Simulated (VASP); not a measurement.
Input of a VASP 6.6.1 run:

INCAR

```
SYSTEM = Ge2TeO4
ALGO = Normal
EDIFF = 1E-6
ENCUT = 600
GGA = PE
GGA_COMPAT = .False.
ISIF = 2
ISMEAR = 0
LASPH = .True.
LCHARG = .False.
LREAL = .False.
LWAVE = .False.
NBANDS = 38
NELM = 120
PREC = Accurate
SIGMA = 0.15
```

File KPOINTS:

```
k-points
0
Gamma
  3 3 2
  0 0 0
```

File POSCAR:

```
Ge2TeO4
1.0
    3.6679547655      0.0000000000      0.0000000000
    0.0000000000      3.6679547655      0.0000000000
    0.0000000000      0.0000000000      7.9682514177
Ge Te O
2 1 4
Direct
    0.0000000000      0.5000000000      0.1274529128
    0.5000000000      0.0000000000      0.8725470872
    0.5000000000      0.5000000000      0.5000000000
    0.5000000000      0.0000000000      0.3775372638
    0.0000000000      0.5000000000      0.6224627362
    0.5000000000      0.5000000000      0.0000000000
    0.0000000000      0.0000000000      0.0000000000
```

Potentials or basis: VASP PAW PBE potentials, release 64 (Ge_d, Te, O).

Run with:

```console
$ cat potpaw_PBE.64/Ge_d/POTCAR potpaw_PBE.64/Te/POTCAR potpaw_PBE.64/O/POTCAR > POTCAR
$ mpirun -np 1 vasp_std > vasp.out
```

Problem. Predict the largest force.

Solution. 0.075 eV/Å.

Problem. What does it give for the band gap on the k mesh?

Solution. Zero (bands 29 and 30 overlap by 0.21 eV).

Problem. Predict the pressure.

Solution. 0.1 GPa.

Forces in eV/Å, atoms in the order of the input:
```
Ge   0.000  0.000  0.075
Ge   0.000  0.000 -0.075
Te   0.000  0.000  0.000
O    0.000  0.000  0.019
O    0.000  0.000 -0.019
O    0.000  0.000  0.000
O    0.000  0.000  0.000
```

Caveat: the k points lie up to 0.57 Å⁻¹ apart; spin-orbit coupling is left out, which moves the levels of the heavy elements.

Timing: the PBE single point behind this (7 atoms in its input) took 50 s of wall time on one MPI rank of Intel Xeon (Emerald Rapids). The host was shared with other jobs.
